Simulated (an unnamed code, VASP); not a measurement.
One calculation of Au, two programs

```
CELL_PARAMETERS angstrom
2.73241 0.00000 0.00000
0.00000 2.73241 0.00000
0.00000 0.00000 2.73241
ATOMIC_POSITIONS crystal
Au 0.50000 0.50000 0.50000
```

Alike in both runs: task relaxation of cell and atoms; functional PBE; k mesh 12 × 12 × 12; occupations gaussian, width 0.1 eV; no spin polarisation.

|  | VASP | unnamed code |
| --- | --- | --- |
| version | VASP 6.6.1 | unnamed code |
| potentials or method | VASP PAW PBE potentials, release 64 (Au), cutoff 500 eV | scalar-relativistic, plane waves, PAW |
| valence electrons in the cell | 11 | 19 |

```csv
,VASP,unnamed code,unnamed code less VASP
"gap on the k mesh at the Fermi level, each at its own relaxed structure (eV)",none,none,-
relaxed volume (Å³/atom),20.71,20.76,+0.048
relaxed cell length with the largest relative difference (Å),2.746,2.748,+0.0021
```

A gap of «none» marks a metal or a gap that the smearing closes. VASP's potentials hold 11 valence electrons a cell and the unnamed code's 19, so a difference there can come from the potentials and not from the codes.

Neither program's run includes spin-orbit coupling.

How long it took:

|  | VASP | unnamed code |
| --- | --- | --- |
| wall time | not given | 2.8 s |
| run on | 1 core | 2 threads |
| processor | Intel Xeon 6975P-C (Granite Rapids) | Arm Neoverse V2 |
| launch command | `mpirun -np 1 vasp_std > vasp.out` | `dft run input.yaml --threads 2 --pin off --max-ram 5120MiB --backend cpu --events-out ev --progress --plain --runs-dir out` |

Each run was timed once on a host shared with other jobs, which can slow it. The unnamed code's time covers its whole relaxation, of 4 steps. The unnamed code was a development build. These times show the scale of the cost.
